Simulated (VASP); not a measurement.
Input of a VASP 6.6.1 run:

Contents of INCAR:

```
PREC = Accurate
ENCUT = 500
EDIFF = 1E-7
ISMEAR = -1
SIGMA = 0.1
LREAL = False
LASPH = True
NELM = 120
ALGO = Normal
ISIF = 3
LWAVE = False
LCHARG = False
GGA = RE
IBRION = 2
NSW = 80
EDIFFG = -0.01
GGA_COMPAT = False
NELMIN = 4
```

The input KPOINTS:

```
regular mesh
0
Gamma
  9 9 9
```

POSCAR

```
Sr
1.0
    0.0000000000      3.0423500000      3.0423500000
    3.0423500000      0.0000000000      3.0423500000
    3.0423500000      3.0423500000      0.0000000000
Sr
1
Direct
    0.0000000000      0.0000000000      0.0000000000
```

Potentials or basis: VASP PAW PBE potentials, release 64 (Sr_sv).

Command:

```console
$ cat potpaw_PBE.64/Sr_sv/POTCAR > POTCAR
$ mpirun -np 1 vasp_std > vasp.out
```

(1) What does it give for the relaxed volume?

(2) Estimate the relaxed cell.

## Answers

(1) 57.69 Å³/atom.

(2) a = 4.337 Å, b = 4.337 Å, c = 4.337 Å, α = 60.00°, β = 60.00°, γ = 60.00°.

Caveat: the PAW data sets were made with another functional, which shifts forces and pressure a little.

Time and hardware: the revPBE cell relaxation behind this took 28 s of wall time on one MPI rank of Intel Xeon 8481C. The host was shared with other jobs, which can slow a run.
